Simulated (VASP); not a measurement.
Input of a VASP 6.6.1 run:

The input POSCAR:

```
LaCdH3
1.0
    4.0179420000      0.0000000000      0.0000000000
    0.0000000000      4.0179420000      0.0000000000
    0.0000000000      0.0000000000      4.0179420000
La H Cd
1 3 1
Direct
    0.0000000000      0.0000000000      0.0000000000
    0.5000000000      0.5000000000      0.0000000000
    0.0000000000      0.5000000000      0.5000000000
    0.5000000000      0.0000000000      0.5000000000
    0.5000000000      0.5000000000      0.5000000000
```

The input INCAR.step1:

```
ALGO     = Normal         # electronic algorithm
EDIFF    = 1E-5           # SCF threshold, eV
ENCUT    = 550            # plane-wave cutoff, eV
GGA      = PE             # functional
GGA_COMPAT= F            
ISMEAR   = -1             # smearing method
LASPH    = T              # aspherical terms in the spheres
LCHARG   = F              # write CHGCAR
LMAXMIX  = 6              # l up to which the mixer works
LREAL    = F              # projectors in reciprocal space
LWAVE    = T              # write WAVECAR
NBANDS   = 21             # bands
NELM     = 200            # most SCF steps
PREC     = Accurate       # precision mode
SIGMA    = 0.0648         # smearing width, eV
```

Contents of INCAR.step2:

```
ALGO     = Normal         # electronic algorithm
EDIFF    = 1E-6           # SCF threshold, eV
ENCUT    = 550            # plane-wave cutoff, eV
GGA_COMPAT= F            
ISIF     = 2              # what is computed and relaxed
ISMEAR   = -1             # smearing method
ISTART   = 1            
LASPH    = T              # aspherical terms in the spheres
LCHARG   = F              # write CHGCAR
LMAXMIX  = 6              # l up to which the mixer works
LMIXTAU  = T            
LREAL    = F              # projectors in reciprocal space
LWAVE    = F              # write WAVECAR
METAGGA  = R2SCAN         # meta-GGA
NBANDS   = 21             # bands
NELM     = 200            # most SCF steps
PREC     = Accurate       # precision mode
SIGMA    = 0.0648         # smearing width, eV
```

Contents of KPOINTS:

```
k-points
0
Gamma
  5 5 5
```

Potentials or basis: VASP PAW PBE potentials, release 64 (La, H, Cd).

Launch:

```console
$ cat potpaw_PBE.64/La/POTCAR potpaw_PBE.64/H/POTCAR potpaw_PBE.64/Cd/POTCAR > POTCAR
$ cp INCAR.step1 INCAR
$ mpirun -np 1 vasp_std > vasp.out
$ cp INCAR.step2 INCAR
$ mpirun -np 1 vasp_std > vasp.out
```

**Question.** What does it give for the pressure?

**Answer.** 1.5 GPa.

**Question.** Predict the band gap on the k mesh.

**Answer.** Zero (bands 13 and 14 overlap by 1.09 eV).

Caveat: the PAW data sets were made with another functional, which shifts forces and pressure a little; spin-orbit coupling is left out, which moves the levels of the heavy elements.

Cost: the r2SCAN single point behind this (5 atoms in its input) took 73 s on one MPI rank of Intel Xeon 8481C. The host was shared with other jobs.
